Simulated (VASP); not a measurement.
Wanted: the native input for a VASP 6.6.1 run.

* Task: single point
* Functional: BLYP
* Potentials or basis: VASP PAW PBE potentials, release 64 (Ge_d, Mg)
* Cutoff: 520 eV
* k mesh: 8 × 8 × 5
* Occupations: fermi-dirac, width 0.05 eV
* Spin: no spin polarisation
* Dipole correction: no
* k mesh for the DOS: 12 × 12 × 8
* Occupations for the DOS: tetrahedron
* Further INCAR settings: ALGO = Normal; EDIFF = 1e-07

The system is MgGe2.

```
CELL_PARAMETERS angstrom
5.52149 -1.84985 0.00000
5.52149 1.84985 0.00000
-3.21762 0.00000 6.00777
ATOMIC_POSITIONS crystal
Ge 0.52923 0.52923 0.29362
Ge 0.47077 0.47077 0.70638
Ge 0.88039 0.88039 0.98544
Ge 0.11961 0.11961 0.01456
Mg 0.81529 0.81529 0.34925
Mg 0.18471 0.18471 0.65075
```

One way to write it, as run:

POSCAR

```
MgGe2
1.0
    5.5214850000     -1.8498460000      0.0000000000
    5.5214850000      1.8498460000      0.0000000000
   -3.2176250000      0.0000000000      6.0077740000
Ge Mg
4 2
Direct
    0.5292340000      0.5292340000      0.2936210000
    0.4707660000      0.4707660000      0.7063790000
    0.8803900000      0.8803900000      0.9854400000
    0.1196100000      0.1196100000      0.0145600000
    0.8152860000      0.8152860000      0.3492530000
    0.1847140000      0.1847140000      0.6507470000
```

INCAR.step1

```
SYSTEM = MgGe2
PREC     = Accurate       ! precision mode
ENCUT    = 520            ! plane-wave cutoff, eV
EDIFF    = 1E-7           ! SCF threshold, eV
ISMEAR   = -1             ! smearing method
SIGMA    = 0.05           ! smearing width, eV
LREAL    = .False.        ! projectors in reciprocal space
LASPH    = .True.         ! aspherical terms in the spheres
NELM     = 100            ! most SCF steps
ALGO     = Normal         ! electronic algorithm
ISIF     = 2              ! what is computed and relaxed
LWAVE    = .False.        ! write WAVECAR
LCHARG   = .True.         ! write CHGCAR
GGA      = B5             ! functional
ALDAX    = 1.0          
AGGAX    = 1.0          
AGGAC    = 1.0          
ALDAC    = 0.0          
NBANDS   = 39             ! bands
```

KPOINTS.step1

```
regular mesh
0
Gamma
  8 8 5
  0 0 0
```

INCAR.step2

```
SYSTEM = MgGe2
PREC     = Accurate       ! precision mode
ENCUT    = 520            ! plane-wave cutoff, eV
EDIFF    = 1E-7           ! SCF threshold, eV
ISMEAR   = -5             ! smearing method
SIGMA    = 0.05           ! smearing width, eV
LREAL    = .False.        ! projectors in reciprocal space
LASPH    = .True.         ! aspherical terms in the spheres
NELM     = 100            ! most SCF steps
ALGO     = Normal         ! electronic algorithm
ISIF     = 2              ! what is computed and relaxed
LWAVE    = .False.        ! write WAVECAR
LCHARG   = .False.        ! write CHGCAR
GGA      = B5             ! functional
ALDAX    = 1.0          
AGGAX    = 1.0          
AGGAC    = 1.0          
ALDAC    = 0.0          
LORBIT   = 11             ! projections on sites
NEDOS    = 1001           ! points of the DOS
ICHARG   = 11             ! starting density
```

KPOINTS.step2

```
regular mesh
0
Gamma
  12 12 8
  0 0 0
```

Potentials or basis: VASP PAW PBE potentials, release 64 (Ge_d, Mg).

Launch:

```sh
$ cat potpaw_PBE.64/Ge_d/POTCAR potpaw_PBE.64/Mg/POTCAR > POTCAR
$ cp INCAR.step1 INCAR
$ cp KPOINTS.step1 KPOINTS
$ mpirun -np 1 vasp_std > vasp.out
$ cp INCAR.step2 INCAR
$ cp KPOINTS.step2 KPOINTS
$ mpirun -np 1 vasp_std > vasp.out
```

It gave:

```json
{
 "Valence electrons inside the program's atomic spheres": "Ge 12.28, 12.31 (each value once); Mg 0.33"
}
```

Run time: 24 min on 1 thread of Intel(R) Xeon(R) 6975P-C (Granite Rapids) (shared host), peak memory 1.2 GiB.
